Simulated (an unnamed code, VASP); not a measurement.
## One calculation of HgTe, two programs

```
CELL_PARAMETERS angstrom
2.99252 -3.46693 0.00000
2.99252 3.46693 0.00000
0.00000 0.00000 5.79816
ATOMIC_POSITIONS crystal
Hg 0.34305 0.65695 0.75000
Hg 0.65695 0.34305 0.25000
Te 0.77645 0.20684 0.75000
Te 0.21519 0.78481 0.25000
```

Alike in both runs: task single point; functional LDA; k mesh 4 × 4 × 4; no spin polarisation.

|  | VASP | unnamed code |
| --- | --- | --- |
| version | VASP 6.6.1 | unnamed code |
| potentials or method | VASP PAW LDA potentials, release 64 (Hg, Te) | plane waves, PAW |
| plane-wave cutoff (eV) | 520 | 420 |
| occupations | fermi-dirac, width 0.1 eV | fermi-dirac |
| valence electrons in the cell | 36 | 72 |

```csv
,VASP,unnamed code,unnamed code less VASP
rms of the force components (eV/Å),0.100,0.107,+0.0063
```

LDA's correlation is that of Perdew and Zunger in VASP and of Perdew and Wang (1992) in the unnamed code. Atom by atom the forces differ by 0.009 eV/Å (rms over components). VASP's potentials hold 36 valence electrons a cell and the unnamed code's 72, so a difference there can come from the potentials and not from the codes.

Neither program's run includes spin-orbit coupling.

How long it took:

- unnamed code: 9.2 s of wall time on 1 thread of an Arm Neoverse V2.

Each run was timed once on a host shared with other jobs, which can slow it. A run may also have computed things that aren't shown. The unnamed code was a development build. These times show the scale of the cost.
